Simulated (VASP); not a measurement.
# LiH (Fm-3m) in VASP: further runs, part 2 of 2

VASP 6.6.1.

## (3) Single point, PBEsol

INCAR reads:

```
SYSTEM = LiH
PREC = Accurate ; ENCUT = 750
EDIFF = 1E-6 ; ISMEAR = 0
SIGMA = 0.01 ; LREAL = .FALSE.
LASPH = .TRUE. ; NELM = 120
ALGO = Normal ; ISIF = 2
LWAVE = .FALSE. ; LCHARG = .FALSE.
GGA = PS ; NBANDS = 9
GGA_COMPAT = .FALSE.
```

KPOINTS reads:

```
regular mesh
0
G
  10 10 10
  0 0 0
```

POSCAR reads:

```
LiH
1.0
    0.0000000000      1.9900963252      1.9900963252
    1.9900963252      0.0000000000      1.9900963252
    1.9900963252      1.9900963252      0.0000000000
Li H
1 1
Direct
    0.0000000000      0.0000000000      0.0000000000
    0.5000000000      0.5000000000      0.5000000000
```

Potentials or basis: VASP PAW PBE potentials, release 64 (Li_sv, H).

The run is started by

```sh
$ cat potpaw_PBE.64/Li_sv/POTCAR potpaw_PBE.64/H/POTCAR > POTCAR
$ mpirun -np 1 vasp_std > vasp.out
```

OUTCAR:

```text
SYSTEM = LiH
   PREC = Accurate
   ENCUT = 750
   EDIFF = 1E-6
   ISMEAR = 0
   LREAL = .FALSE.
   LASPH = .TRUE.
   NELM = 120
   ISIF = 2
   GGA = PS

 ion  position               nearest neighbor table
   1  0.000  0.000  0.000-
   2  0.500  0.500  0.500-

  LATTYP: Found a face centered cubic cell.
 ALAT       =     3.9801926504

  Lattice vectors:

 A1 = (   0.0000000000,   1.9900963252,   1.9900963252)
 A2 = (   1.9900963252,   0.0000000000,   1.9900963252)
 A3 = (   1.9900963252,   1.9900963252,   0.0000000000)

Analysis of symmetry for initial positions (statically):
=====================================================================
 Subroutine PRICEL returns:
 Original cell was already a primitive cell.

 Routine SETGRP: Setting up the symmetry group for a
 face centered cubic supercell.

 Subroutine GETGRP returns: Found 48 space group operations
 (whereof 48 operations were pure point group operations)
 out of a pool of 48 trial point group operations.

The static configuration has the point symmetry O_h .

Analysis of symmetry for dynamics (positions and initial velocities):
=====================================================================
 Subroutine PRICEL returns:
 Original cell was already a primitive cell.

 Routine SETGRP: Setting up the symmetry group for a
 face centered cubic supercell.

 Subroutine GETGRP returns: Found 48 space group operations
 (whereof 48 operations were pure point group operations)
 out of a pool of 48 trial point group operations.

The dynamic configuration has the point symmetry O_h .

 Subroutine INISYM returns: Found 48 space group operations
 (whereof 48 operations are pure point group operations),
 and found     1 'primitive' translations

----------------------------------------------------------------------------------------

                                     Primitive cell

  volume of cell :      15.7635

  direct lattice vectors                    reciprocal lattice vectors
     0.000000000  1.990096325  1.990096325    -0.251244120  0.251244120  0.251244120
     1.990096325  0.000000000  1.990096325     0.251244120 -0.251244120  0.251244120
     1.990096325  1.990096325  0.000000000     0.251244120  0.251244120 -0.251244120

  length of vectors
     2.814421214  2.814421214  2.814421214     0.435167581  0.435167581  0.435167581

  position of ions in fractional coordinates (direct lattice)
     0.000000000  0.000000000  0.000000000
     0.500000000  0.500000000  0.500000000

  ion indices of the primitive-cell ions
   primitive index   ion index
                 1           1
                 2           2

----------------------------------------------------------------------------------------

 KPOINTS: regular mesh

Automatic generation of k-mesh.
 Grid dimensions read from file:
 generate k-points for:   10   10   10

 Generating k-lattice:

  Cartesian coordinates                     Fractional coordinates (reciprocal lattice)
    -0.025124412  0.025124412  0.025124412     0.100000000  0.000000000  0.000000000
     0.025124412 -0.025124412  0.025124412     0.000000000  0.100000000  0.000000000
     0.025124412  0.025124412 -0.025124412     0.000000000  0.000000000  0.100000000

  Length of vectors
     0.043516758  0.043516758  0.043516758

  Shift w.r.t. Gamma in fractional coordinates (k-lattice)
     0.000000000  0.000000000  0.000000000

 Subroutine IBZKPT returns following result:
 ===========================================

 Found     47 irreducible k-points:

 Following reciprocal coordinates:
            Coordinates               Weight
  0.000000  0.000000  0.000000      1.000000
  0.100000  0.000000  0.000000      8.000000
  0.200000  0.000000  0.000000      8.000000
  0.300000  0.000000  0.000000      8.000000
  0.400000  0.000000  0.000000      8.000000
  0.500000  0.000000  0.000000      4.000000
[... 16 lines left out ...]
  0.300000  0.300000  0.000000      6.000000
  0.400000  0.300000  0.000000     24.000000
 [... further k-points ...]
   k-points           NKPTS =     47   k-points in BZ     NKDIM =     47   number of bands    NBANDS=      9
   number of dos      NEDOS =    301   number of ions     NIONS =      2
   total plane-waves  NPLWV =  21952
   dimension x,y,z NGX =    28 NGY =   28 NGZ =   28
   dimension x,y,z NGXF=    56 NGYF=   56 NGZF=   56
   ions per type =               1   1
   NGX,Y,Z   is equivalent  to a cutoff of  16.54, 16.54, 16.54 a.u.
   NGXF,Y,Z  is equivalent  to a cutoff of  33.08, 33.08, 33.08 a.u.
 SYSTEM =  LiH
   PREC   = accura    normal or accurate (medium, high low for compatibility)
   ISTART =      0    job   : 0-new  1-cont  2-samecut
   ICHARG =      2    charge: 1-file 2-atom 10-const
   ISPIN  =      1    spin polarized calculation?
   LNONCOLLINEAR =      F non collinear calculations
   LSORBIT =      F    spin-orbit coupling
   LASPH  =      T    aspherical Exc in radial PAW
   ENCUT  =  750.0 eV  55.12 Ry    7.42 a.u.   6.28  6.28  6.28*2*pi/ulx,y,z
   NELM   =    120;   NELMIN=  2; NELMDL= -5     # of ELM steps
   EDIFF  = 0.1E-05   stopping-criterion for ELM
   LREAL  =      F    real-space projection
   EDIFFG = 0.1E-04   stopping-criterion for IOM
   NSW    =      0    number of steps for IOM
   IBRION =     -1    ionic relax: 0-MD 1-quasi-New 2-CG
   NFREE  =      0    steps in history (QN), initial steepest desc. (CG)
   ISIF   =      2    stress and relaxation
   ISYM   =      2    0-nonsym 1-usesym 2-fastsym
   POTIM  = 0.5000    time-step for ionic-motion
   TEBEG  =    0.0;   TEEND  =   0.0 temperature during run
   PSTRESS=    0.0 pullay stress
   NELECT =       4.0000    total number of electrons
   NUPDOWN=      -1.0000    fix difference up-down
   EMIN   =  10.00;   EMAX   =-10.00  energy-range for DOS
   EFERMI =   0.00;   METHOD = LEGACY
   ISMEAR =     0;   SIGMA  =   0.01  broadening in eV -4-tet -1-fermi 0-gaus
   EFERMI_NEDOS =   21; number of points for ismear=-14 and -15
   IALGO  =     38    algorithm
   IMIX   =      4    mixing-type and parameters
     AMIX     =   0.40;   BMIX     =  1.00
     AMIX_MAG =   1.60;   BMIX_MAG =  1.00
  volume/ion in A,a.u.               =       7.88        53.19
  Fermi-wavevector in a.u.,A,eV,Ry     =   1.036440  1.958587 14.615479  1.074207
  Thomas-Fermi vector in A             =   2.170831
   LORBIT       =      0    0 simple, 1 ext, 2 COOP (PROOUT), +10 PAW based schemes
   GGA     = PS    functional components
   LHFCALC =     F    Hartree Fock is set to
   AEXX    =    0.0000 exact exchange contribution
   IVDW    =     0    specifies the selected vdW correction
   LEPSILON=     F    determine dielectric tensor
   LRPA    =     F    only Hartree local field effects (RPA)
 non-spin polarized calculation
 Gauss-broadening in eV      SIGMA  =   0.01
  energy-cutoff  :      750.00
  volume of cell :       15.76
 maximum number of plane-waves:       754
 NGX is ok and might be reduce to    28

 number of electron       4.0000002 magnetization

 Free energy of the ion-electron system (eV)
  ---------------------------------------------------
  ext. energy  EPLUGINS =         0.00000000
  ---------------------------------------------------
  free energy    TOTEN  =        -6.12136898 eV

  energy without entropy =       -6.12136898  energy(sigma->0) =       -6.12136898

 E-fermi :   0.3381     XC(G=0):  -8.6811

 val. band max:        0.2544144697   @ k =   0.5000   0.5000   0.0000
 cond. band min:       2.9853493253   @ k =   0.5000   0.5000   0.0000
 fundamental gap:      2.7309348556
 Fermi energy:         0.3380865484

 k-point     1 :       0.0000    0.0000    0.0000
  band No.  band energies     occupation
      1     -43.4192      2.00000
      2      -5.3771      2.00000
      3      16.6211      0.00000
      4      18.1987      0.00000
      5      18.1987      0.00000
      6      18.1987      0.00000
      7      22.8532      0.00000
      8      22.8532      0.00000
      9      22.8532      0.00000
[... 265 lines left out ...]
 k-point    24 :       0.4000    0.3000    0.0000
  band No.  band energies     occupation
      1     -43.3625      2.00000
      2      -2.1966      2.00000
      3       6.8644      0.00000
      4      10.6183      0.00000
      5      11.9803      0.00000
      6      16.4217      0.00000
      7      17.9139      0.00000
      8      30.1159      0.00000
      9      30.4735      0.00000

 [... further k-points ...]

------------------------ aborting loop because EDIFF is reached ----------------------------------------

  FORCE on cell =-STRESS in cart. coord.  units (eV):
  Direction    XX          YY          ZZ          XY          YZ          ZX
  --------------------------------------------------------------------------------------
  -------------------------------------------------------------------------------------
  Total       -0.0094468     -0.0094468     -0.0094468      0.0000000      0.0000000     -0.0000000
  in kB       -0.9601616     -0.9601616     -0.9601616      0.0000000      0.0000000     -0.0000000
  external PRESSURE =      -0.9601616 kB  Pullay stress =       0.0000000 kB

 VOLUME and BASIS-vectors are now :
 -----------------------------------------------------------------------------
  energy-cutoff  :      750.00
  volume of cell :       15.76
      direct lattice vectors                 reciprocal lattice vectors
     0.000000000  1.990096325  1.990096325    -0.251244120  0.251244120  0.251244120
     1.990096325  0.000000000  1.990096325     0.251244120 -0.251244120  0.251244120
     1.990096325  1.990096325  0.000000000     0.251244120  0.251244120 -0.251244120

 POSITION                                       TOTAL-FORCE (eV/Angst)
 -----------------------------------------------------------------------------------
      0.00000      0.00000      0.00000        -0.000000      0.000000     -0.000000
      1.99010      1.99010      1.99010         0.000000     -0.000000      0.000000
 -----------------------------------------------------------------------------------
    total drift:                                0.000000      0.000000      0.000000

  FREE ENERGIE OF THE ION-ELECTRON SYSTEM (eV)
  ---------------------------------------------------
  free  energy   TOTEN  =        -6.1213689839 eV

  energy  without entropy=       -6.1213689839  energy(sigma->0) =       -6.12136898
```

OSZICAR:

```text
N       E                     dE             d eps       ncg     rms          rms(c)
DAV:   1    -0.906422972342E+00   -0.90642E+00   -0.17699E+03   846   0.517E+02
DAV:   2    -0.625482448353E+01   -0.53484E+01   -0.53181E+01  1196   0.629E+01
DAV:   3    -0.634594061615E+01   -0.91116E-01   -0.91083E-01  1043   0.692E+00
DAV:   4    -0.634646110292E+01   -0.52049E-03   -0.52043E-03  1214   0.472E-01
DAV:   5    -0.634646330865E+01   -0.22057E-05   -0.22057E-05  1024   0.207E-02    0.271E+00
DAV:   6    -0.617721703187E+01    0.16925E+00   -0.14166E-01   953   0.116E+00    0.135E+00
DAV:   7    -0.612026347297E+01    0.56954E-01   -0.17321E-01   977   0.146E+00    0.200E-01
DAV:   8    -0.612140575607E+01   -0.11423E-02   -0.36647E-03   980   0.438E-01    0.340E-02
DAV:   9    -0.612136911191E+01    0.36644E-04   -0.10934E-04  1086   0.455E-02    0.753E-03
DAV:  10    -0.612136898391E+01    0.12800E-06   -0.44643E-06   981   0.163E-02
   1 F= -.61213690E+01 E0= -.61213690E+01  d E =-.666065E-35
```

Run time: 19 s. Hardware: 1 thread of Intel Xeon 8259CL, shared host; peak memory 0.15 GiB.

Results:

| Quantity | Value |
| --- | --- |
| Free energy | -6.1214 eV |
| Pressure | -0.1 GPa |
| Band gap on the k mesh | 2.73 eV |

Levels at points of the mesh, in eV from the valence-band top:
| k point | band 1 | band 2 | band 3 | band 4 | band 5 |
| --- | --- | --- | --- | --- | --- |
| (0.00, 0.00, 0.00) | -43.67 | -5.63 | 16.37 | 17.94 | 17.94 |
| (0.50, 0.00, 0.00) | -43.62 | -2.77 | 4.74 | 13.75 | 16.49 |
| (0.50, 0.50, 0.00) | -43.60 | 0.00 | 2.73 | 10.73 | 10.73 |

Caveat: the PAW data sets were made with another functional, which shifts forces and pressure a little.

## (4) Relaxation of cell and atoms, PBEsol

INCAR reads:

```
PREC = Accurate
ENCUT = 750
EDIFF = 1E-7
ISMEAR = 0
SIGMA = 0.01
LREAL = F
LASPH = T
NELM = 120
ALGO = Normal
ISIF = 3
LWAVE = F
LCHARG = F
GGA = PS
IBRION = 2
NSW = 80
EDIFFG = -0.001
GGA_COMPAT = F
NELMIN = 4
```

KPOINTS reads:

```
Automatic mesh
0
Gamma
  10 10 10
```

POSCAR reads:

```
LiH
1.0
    0.0000000000      1.9903978957      1.9903978957
    1.9903978957      0.0000000000      1.9903978957
    1.9903978957      1.9903978957      0.0000000000
Li H
1 1
Direct
    0.0000000000      0.0000000000      0.0000000000
    0.5000000000      0.5000000000      0.5000000000
```

The run is started by

```sh
$ cat potpaw_PBE.64/Li_sv/POTCAR potpaw_PBE.64/H/POTCAR > POTCAR
$ mpirun -np 1 vasp_std > vasp.out
```

Run time: 33 s. Hardware: 1 thread of Intel Xeon 8259CL, shared host; peak memory 0.15 GiB.

It converged, with:

```yaml
Free_energy: -6.1214 eV
Relaxed_volume: 7.86 Å³/atom
Relaxed_cell: a = 2.812 Å, b = 2.812 Å, c = 2.812 Å, α = 60.00°, β = 60.00°, γ = 60.00°
Space_group_after_relaxing_to_0.1_Å: Fm-3m (No. 225)
Energy_gained_by_relaxing: 0.0 meV/atom
Ionic_steps: 3
Pressure_after_relaxing: 0.0 GPa
Band_gap_on_the_k_mesh: 2.73 eV
```

Final structure:
```xyz
2
Lattice="0.0000 1.9884 1.9884 1.9884 0.0000 1.9884 1.9884 1.9884 0.0000" Properties=species:S:1:pos:R:3 pbc="T T T"
Li    0.0000    0.0000    0.0000
H     1.9884    1.9884    1.9884
```

Levels at points of the mesh, in eV from the valence-band top:
```
           k point  band 1  band 2  band 3  band 4  band 5  band 6
(0.00, 0.00, 0.00)  -43.67   -5.64   16.40   17.97   17.97   17.97
(0.50, 0.00, 0.00)  -43.62   -2.77    4.75   13.77   16.51   16.51
(0.50, 0.50, 0.00)  -43.60    0.00    2.73   10.74   10.74   13.84
```

Caveat: the PAW data sets were made with another functional, which shifts forces and pressure a little. A k mesh can miss the band edges.

## (5) The runs side by side

```csv
task,cell,smearing,gap on the mesh (eV),pressure (GPa)
single point,"a = 2.815 Å, angles 60.0°, 2 atoms",gaussian 0.02 eV,2.73,-0.1
single point,"a = 2.814 Å, angles 60.0°, 2 atoms",gaussian 0.01 eV,2.73,-0.1
relaxation of cell and atoms,"relaxed from a = 2.815 Å, angles 60.0°, 2 atoms",gaussian 0.01 eV,2.73,0.0
```

Alike in all rows: level PBEsol; potentials or basis VASP PAW PBE potentials, release 64 (Li_sv, H); no spin polarisation; k mesh 10 × 10 × 10; cutoff (eV) 750.

Caveats: the PAW data sets were made with another functional, which shifts forces and pressure a little.

Absolute energies hang on the potentials; compare differences alone.
